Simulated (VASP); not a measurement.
Wanted: the native input for a VASP 6.6.1 run.

```yaml
Task: relaxation of cell and atoms
Functional: LDA
Potentials_or_basis: VASP PAW LDA potentials, release 64 (Os)
Cutoff: 600 eV
k_mesh: 19 × 19 × 18
Occupations: fermi-dirac, width 0.05 eV
Spin: no spin polarisation
Target_pressure: 380 GPa
Dipole_correction: no
Further_INCAR_settings: ALGO = Normal; EDIFF = 1e-07; IBRION = 2; EDIFFG = -0.005; NSW = 60; ISIF = 3
```

The structure of Os lies in POSCAR:

```
Os
1.0
    2.2810366596      0.0000000000      0.0000000000
   -1.1405183298      1.9754356942      0.0000000000
    0.0000000000      0.0000000000      2.1441744600
Os
1
Direct
    0.0000000000      0.0000000000      0.0000000000
```

This isn't the form of Os at room conditions, which is hcp.

One way to write it, as run:

INCAR

```
  ALGO = Normal
  EDIFF = 1E-7
  EDIFFG = -0.005
  ENCUT = 600
  GGA_COMPAT = False
  IBRION = 2
  ISIF = 3
  ISMEAR = -1
  LASPH = True
  LCHARG = False
  LREAL = False
  LWAVE = False
  NELM = 120
  NELMIN = 4
  NSW = 60
  PREC = Accurate
  PSTRESS = 3800.0
  SIGMA = 0.05
```

KPOINTS

```
k-points
0
Gamma
  19 19 18
```

Potentials or basis: VASP PAW LDA potentials, release 64 (Os).

The run is started by

```bash
$ cat potpaw_LDA.64/Os/POTCAR > POTCAR
$ mpirun -np 1 vasp_std > vasp.out
```

Results of the run:

```yaml
Relaxed_volume: 9.93 Å³/atom
Relaxed_cell: a = 2.306 Å, b = 2.306 Å, c = 2.154 Å, α = 90.00°, β = 90.00°, γ = 120.00°
Space_group_after_relaxing_to_0.1_Å: P6/mmm (No. 191)
Energy_change_on_relaxing_the_run_minimises_the_enthalpy: -665.6 meV/atom
Ionic_steps: 9
Pressure_after_relaxing: 380.0 GPa
Band_gap_on_the_k_mesh: zero (bands 4 and 5 overlap by 8.50 eV)
```

Caveat: the cell is relaxed towards a set pressure, so the run minimises the enthalpy, not the energy; spin-orbit coupling is left out, which moves the levels of the heavy elements.

It took 120 s on 1 thread of Intel Xeon 8481C, with other jobs on the host, peak memory 0.16 GiB.
